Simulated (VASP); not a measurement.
BaTiO3, 10 atoms in the cell. It takes space group Pm-3m (No. 221, cubic). The conventional cell has a = 4.003 Å, b = 4.003 Å, c = 4.003 Å, α = 90.00°, β = 90.00°, γ = 90.00°. Within 3.7 Å of Ba (site symmetry m-3m) lie 12 O at 2.83 Å and 8 Ti at 3.47 Å. O (site symmetry 4/mmm) has 2 Ti at 2.00 Å within 2.7 Å. O (site symmetry 4/mmm) has 2 Ti at 2.00 Å within 2.7 Å. Ti (site symmetry m-3m) has 6 O at 2.00 Å within 2.7 Å. 

```yaml
Program: VASP 6.6.1
Task: single point
Functional: PBE
Potentials_or_basis: VASP PAW PBE potentials, release 64 (Ba_sv, O, Ti_sv)
Cutoff: 520 eV
k_mesh: 5 × 6 × 5
Occupations: gaussian, width 0.2695 eV
Spin: no spin polarisation
Dipole_correction: no
k_mesh_for_the_DOS: 8 × 9 × 8
Occupations_for_the_DOS: tetrahedron
Further_INCAR_settings: ALGO = Normal; EDIFF = 1e-06; NBANDS = 51
```

Potentials or basis: VASP PAW PBE potentials, release 64 (Ba_sv, O, Ti_sv).

Command:

```bash
$ cat potpaw_PBE.64/Ba_sv/POTCAR potpaw_PBE.64/O/POTCAR potpaw_PBE.64/Ti_sv/POTCAR > POTCAR
$ cp INCAR.step1 INCAR
$ cp KPOINTS.step1 KPOINTS
$ mpirun -np 1 vasp_std > vasp.out
$ cp INCAR.step2 INCAR
$ cp KPOINTS.step2 KPOINTS
$ mpirun -np 1 vasp_std > vasp.out
```

Hardware: 1 thread of AMD EPYC 7R43 64-Core Processor (Zen 3), with other jobs on the host.

Q: How long does it take, and how much memory?

A: It took 13 min on 1 thread of AMD EPYC 7R43 64-Core Processor (Zen 3), on a shared host, peak memory 0.45 GiB. Counts: k points 75.
